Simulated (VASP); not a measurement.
# Mg12O in VASP: single point with PBEsol

Aim: the single point of Mg12O with PBEsol.

Everything below comes from runs of VASP 6.6.1. Logs are shortened: lines on timing, memory, paths and dates and some standing lists are left out, and cuts for length are marked.

### Step 1. The cell of the first run

The cell holds a slab with vacuum, 13 atoms: a = 6.420 Å, b = 6.420 Å, c = 16.213 Å, α = 90.00°, β = 90.00°, γ = 60.00°.

### Step 2. Single point, PBEsol

File INCAR:

```
SYSTEM = Mg12O
  PREC = Accurate
  ENCUT = 520
  EDIFF = 1E-6
  ISMEAR = -1
  SIGMA = 0.15
  LREAL = .FALSE.
  LASPH = .TRUE.
  NELM = 120
  ALGO = Normal
  ISIF = 2
  LWAVE = .FALSE.
  LCHARG = .FALSE.
  GGA = PS
  NBANDS = 27
  GGA_COMPAT = .FALSE.
  NELMDL = -8
```

File KPOINTS:

```
regular mesh
0
G
  2 2 1
  0 0 0
```

File POSCAR:

```
Mg12O
1.0
    6.4200000000      0.0000000000      0.0000000000
    3.2100000000      5.5598830000      0.0000000000
    0.0000000000      0.0000000000     16.2130400000
Mg O
12 1
Direct
    0.0000000000      0.0000000000      0.0616787475
    0.5000000000      0.0000000000      0.0616787475
    0.0000037321      0.4999925358      0.0616787475
    0.5000037321      0.4999925358      0.0616787475
   -0.1993956780      0.3663926021      0.2288466568
    0.3149918601      0.3183340369      0.2313569818
   -0.1593473110      0.8364204786      0.2156720763
    0.2829865943      0.8837775903      0.2253062967
    0.0037363094      0.0151442036      0.3952189102
    0.5003195278      0.0010431874      0.3904573109
   -0.0222903806      0.5021508546      0.4028855785
    0.4624859004      0.5093272646      0.3719166794
    0.1777036045      0.1605429467      0.4377957496
```

Potentials or basis: VASP PAW PBE potentials, release 64 (Mg, O).

Launch:

```console
$ cat potpaw_PBE.64/Mg/POTCAR potpaw_PBE.64/O/POTCAR > POTCAR
$ mpirun -np 1 vasp_std > vasp.out
```

OUTCAR:

```text
SYSTEM = Mg12O
   PREC = Accurate
   ENCUT = 520
   EDIFF = 1E-6
   ISMEAR = -1
   LREAL = .FALSE.
   LASPH = .TRUE.
   NELM = 120
   ISIF = 2
   GGA = PS
   NELMDL = -8

 ion  position               nearest neighbor table
   1  0.000  0.000  0.062-   7 3.08   8 3.09   3 3.21   4 3.21   2 3.21   2 3.21   4 3.21   3 3.21
                             5 3.39
   2  0.500  0.000  0.062-   7 3.13   4 3.21   3 3.21   1 3.21   1 3.21   3 3.21   4 3.21   8 3.25
                             6 3.28
   3  0.000  0.500  0.062-   7 3.12   1 3.21   2 3.21   4 3.21   4 3.21   2 3.21   1 3.21   6 3.26
                             5 3.29
   4  0.500  0.500  0.062-   5 3.19   2 3.21   1 3.21   3 3.21   3 3.21   1 3.21   2 3.21   8 3.41
                             6 3.42
   5  0.801  0.366  0.229-  12 2.99   8 3.10   6 3.16   7 3.16   4 3.19   6 3.28   7 3.29   3 3.29
                            11 3.32   8 3.32   9 3.33   1 3.39
   6  0.315  0.318  0.231-   8 2.90  12 2.96  10 3.13   5 3.16   7 3.21   7 3.25   3 3.26   2 3.28
                             5 3.28  11 3.36   4 3.42   8 3.53
   7  0.841  0.836  0.216-   8 3.01   1 3.08   3 3.12   2 3.13   5 3.16   6 3.21   6 3.25   5 3.29
                            10 3.41   8 3.44   9 3.48  11 3.56
   8  0.283  0.884  0.225-   6 2.90   7 3.01   1 3.09   5 3.10  12 3.16   9 3.16   2 3.25  10 3.28
                             5 3.32   4 3.41   7 3.44   6 3.53
   9  0.004  0.015  0.395-  13 1.91  11 3.05  12 3.13  10 3.14   8 3.16  10 3.28   5 3.33  12 3.36
                            11 3.38   7 3.48
  10  0.500  0.001  0.390-  13 1.95   6 3.13  11 3.14   9 3.14  12 3.16   8 3.28   9 3.28  11 3.29
                            12 3.30   7 3.41
  11  0.978  0.502  0.403-  13 1.99   9 3.05  10 3.14  12 3.18  10 3.29   5 3.32  12 3.32   6 3.36
                             9 3.38   7 3.56
  12  0.462  0.509  0.372-   6 2.96   5 2.99   9 3.13   8 3.16  10 3.16  11 3.18  10 3.30  11 3.32
                             9 3.36
  13  0.178  0.161  0.438-   9 1.91  10 1.95  11 1.99

  LATTYP: Found a hexagonal cell.
 ALAT       =     6.4199999201
 C/A-ratio  =     2.5253956701

  Lattice vectors:

 A1 = (  -3.2100000000,  -5.5598830000,   0.0000000000)
 A2 = (   6.4200000000,   0.0000000000,   0.0000000000)
 A3 = (   0.0000000000,   0.0000000000,  16.2130400000)

Analysis of symmetry for initial positions (statically):
=====================================================================
 Subroutine PRICEL returns:
 Original cell was already a primitive cell.

 Routine SETGRP: Setting up the symmetry group for a
 hexagonal supercell.

 Subroutine GETGRP returns: Found  1 space group operations
 (whereof  1 operations were pure point group operations)
[... 133 lines left out ...]
   EFERMI_NEDOS =   21; number of points for ismear=-14 and -15
   IALGO  =     38    algorithm
   IMIX   =      4    mixing-type and parameters
     AMIX     =   0.40;   BMIX     =  1.00
     AMIX_MAG =   1.60;   BMIX_MAG =  1.00
  volume/ion in A,a.u.               =      44.52       300.41
  Fermi-wavevector in a.u.,A,eV,Ry     =   0.610417  1.153522  5.069658  0.372609
  Thomas-Fermi vector in A             =   1.665971
   LORBIT       =      0    0 simple, 1 ext, 2 COOP (PROOUT), +10 PAW based schemes
   GGA     = PS    functional components
   LHFCALC =     F    Hartree Fock is set to
   AEXX    =    0.0000 exact exchange contribution
   IVDW    =     0    specifies the selected vdW correction
   LEPSILON=     F    determine dielectric tensor
   LRPA    =     F    only Hartree local field effects (RPA)
 non-spin polarized calculation
  energy-cutoff  :      520.00
  volume of cell :      578.72
 maximum number of plane-waves:     15596
 NGX is ok and might be reduce to    48

 number of electron      29.9999998 magnetization

 Free energy of the ion-electron system (eV)
  ---------------------------------------------------
  ext. energy  EPLUGINS =         0.00000000
  ---------------------------------------------------
  free energy    TOTEN  =       -27.59034441 eV

  energy without entropy =      -27.24762747  energy(sigma->0) =      -27.41898594

 E-fermi :  -0.4947     XC(G=0):  -5.1547

 val. band max:       -0.7396360779   @ k =   0.0000   0.0000   0.0000
 cond. band min:      -0.2863359007   @ k =   0.0000   0.0000   0.0000
 fundamental gap:      0.4533001772
 Fermi energy:        -0.4946560977

 k-point     1 :       0.0000    0.0000    0.0000
  band No.  band energies     occupation
      1     -18.0854      2.00000
      2      -6.8706      2.00000
      3      -5.4582      2.00000
      4      -4.6309      2.00000
      5      -4.5226      2.00000
      6      -3.6085      2.00000
[... 109 lines left out ...]
     26       2.5227      0.00000
     27       2.7184      0.00000

------------------------ aborting loop because EDIFF is reached ----------------------------------------

  FORCE on cell =-STRESS in cart. coord.  units (eV):
  Direction    XX          YY          ZZ          XY          YZ          ZX
  --------------------------------------------------------------------------------------
  -------------------------------------------------------------------------------------
  Total       -3.8603315     -4.8793037     -1.8379048      0.9485139      0.2876779      0.3889405
  in kB      -10.6873504    -13.5083808     -5.0882503      2.6259662      0.7964379      1.0767841
  external PRESSURE =      -9.7613272 kB  Pullay stress =       0.0000000 kB

 VOLUME and BASIS-vectors are now :
 -----------------------------------------------------------------------------
  energy-cutoff  :      520.00
  volume of cell :      578.72
      direct lattice vectors                 reciprocal lattice vectors
     6.420000000  0.000000000  0.000000000     0.155763240 -0.089929950  0.000000000
     3.210000000  5.559883000  0.000000000     0.000000000  0.179859900  0.000000000
     0.000000000  0.000000000 16.213040000     0.000000000  0.000000000  0.061678747

 POSITION                                       TOTAL-FORCE (eV/Angst)
 -----------------------------------------------------------------------------------
      0.00000      0.00000      1.00000        -0.139599      0.035537     -0.044713
      3.21000      0.00000      1.00000         0.097898     -0.051330      0.087151
      1.60500      2.77990      1.00000        -0.011537      0.087319      0.077321
      4.81500      2.77990      1.00000        -0.074788      0.027428      0.226037
      6.31600      2.03710      3.71030        -0.151919      0.016407     -0.142455
      3.04410      1.76990      3.75100         0.366936      0.449707     -0.364617
      8.08190      4.65040      3.49670        -0.294035      0.087027      0.502031
      4.65370      4.91370      3.65290         0.221310     -0.751678     -0.112579
      0.07260      0.08420      6.40770        -0.243683     -0.058702     -0.099514
      3.21540      0.00580      6.33050        -0.329268      0.126441      0.128025
      7.88880      2.79190      6.53200         0.182214     -0.564016     -0.074242
      4.60410      2.83180      6.02990         0.273805      0.082744      0.004594
      1.65620      0.89260      7.09800         0.102667      0.513117     -0.187040
 -----------------------------------------------------------------------------------
    total drift:                               -0.000313     -0.000062     -0.000573

  FREE ENERGIE OF THE ION-ELECTRON SYSTEM (eV)
  ---------------------------------------------------
  free  energy   TOTEN  =       -27.5903444103 eV

  energy  without entropy=      -27.2476274654  energy(sigma->0) =      -27.41898594
```

OSZICAR:

```text
N       E                     dE             d eps       ncg     rms          rms(c)
DAV:   1     0.946819619482E+02    0.94682E+02   -0.80440E+03   216   0.751E+02
DAV:   2    -0.666031762941E+01   -0.10134E+03   -0.92702E+02   298   0.116E+02
DAV:   3    -0.311321053614E+02   -0.24472E+02   -0.24142E+02   296   0.523E+01
[... 15 lines left out ...]
DAV:  19    -0.275903004145E+02    0.95236E-05   -0.23587E-04   271   0.835E-02    0.460E-03
DAV:  20    -0.275903337907E+02   -0.33376E-04   -0.47410E-05   239   0.309E-02    0.363E-03
DAV:  21    -0.275903430460E+02   -0.92553E-05   -0.38322E-06   263   0.881E-03    0.157E-03
DAV:  22    -0.275903442861E+02   -0.12401E-05   -0.29729E-06   269   0.854E-03    0.283E-03
DAV:  23    -0.275903444103E+02   -0.12427E-06   -0.63679E-07   205   0.419E-03
   1 F= -.27590344E+02 E0= -.27418986E+02  d E =-.342717E+00
```

Run time: 4 min. Hardware: 1 thread of Intel Xeon (Emerald Rapids), shared host; peak memory 0.57 GiB.

What came out:

```
Free energy            : -27.5903 eV
Largest force          : 0.792 eV/Å
Band gap on the k mesh : zero (bands 15 and 16 overlap by 0.72 eV)
```

Forces in eV/Å, atoms in the order of the input:
```
Mg  -0.140  0.036 -0.045
Mg   0.098 -0.051  0.087
Mg  -0.012  0.087  0.077
Mg  -0.075  0.027  0.226
Mg  -0.152  0.016 -0.142
Mg   0.367  0.450 -0.365
Mg  -0.294  0.087  0.502
Mg   0.221 -0.752 -0.113
Mg  -0.244 -0.059 -0.100
Mg  -0.329  0.126  0.128
Mg   0.182 -0.564 -0.074
Mg   0.274  0.083  0.005
O    0.103  0.513 -0.187
```

Levels at points of the mesh, in eV from the Fermi level:
```csv
k point,band 12,band 13,band 14,band 15,band 16,band 17
"(0.00, 0.00, 0.00)",-1.50,-1.46,-0.67,-0.56,-0.49,-0.24
"(0.50, 0.00, 0.00)",-1.57,-1.16,-0.80,0.21,0.40,0.59
"(0.50, 0.50, 0.00)",-1.57,-1.18,-0.82,0.23,0.39,0.59
"(0.00, 0.50, 0.00)",-1.57,-1.19,-0.80,0.22,0.40,0.53
```

Caveat: the k points lie up to 0.57 Å⁻¹ apart, too coarse for converged energies and pressures of a metal; there is no dipole correction, which matters where the two faces differ; the PAW data sets were made with another functional, which shifts forces and pressure a little.

The gap in the log of VASP goes by the Fermi energy; the results here count the filled bands.